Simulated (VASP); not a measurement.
Ga2HN2: single point with PBE

Ga2HN2, a slab with vacuum:

```
CELL_PARAMETERS angstrom
3.21651 0.00000 0.00000
-1.60825 2.78558 0.00000
0.00000 0.00000 19.10010
ATOMIC_POSITIONS crystal
N 0.00000 0.00000 0.20942
N 0.33333 0.66667 0.39791
Ga 0.33333 0.66667 0.24380
Ga 0.66667 0.33333 0.39522
H 0.33333 0.83333 0.45531
```

```yaml
Program: VASP 6.6.1
Task: single point
Functional: PBE
Potentials_or_basis: VASP PAW PBE potentials, release 64 (N, Ga_d, H)
Cutoff: 520 eV
k_mesh: 9 × 9 × 1
Occupations: gaussian, width 0.05 eV
Spin: collinear spin
Starting_moments: "[0.0, 0.0, 0.0, 0.0, 1.0] μB"
```

| Property | Result |
| --- | --- |
| Largest force | 2.931 eV/Å |
| Net moment | 0.19 μB per cell |
| Site moments | N +0.02, +0.03; Ga -0.00, +0.03; H +0.01 μB |
| Valence electrons inside the program's atomic spheres | N 3.59, 3.80; Ga 11.69, 11.93; H 0.55 |

Forces on the atoms (eV/Å):
```
N   -0.018 -0.027  2.741
N   -0.612  0.444  1.590
Ga   0.029 -0.172 -2.925
Ga  -0.083  0.560 -1.439
H    0.684 -0.804  0.033
```

Levels at points of the mesh, in eV from the Fermi level:
Spin up:
| k point | band 16 | band 17 | band 18 | band 19 | band 20 | band 21 | band 22 | band 23 |
| --- | --- | --- | --- | --- | --- | --- | --- | --- |
| (0.00, 0.00, 0.00) | -4.34 | -1.86 | -0.80 | -0.79 | 0.78 | 1.35 | 3.37 | 4.09 |
Spin down:
```
           k point  band 15  band 16  band 17  band 18  band 19  band 20  band 21  band 22
(0.00, 0.00, 0.00)    -4.70    -4.29    -1.72    -0.79    -0.78     0.86     1.46     3.48
```

Run time: 15 min on 1 thread of Intel Xeon 8259CL (shared host), peak memory 0.53 GiB.
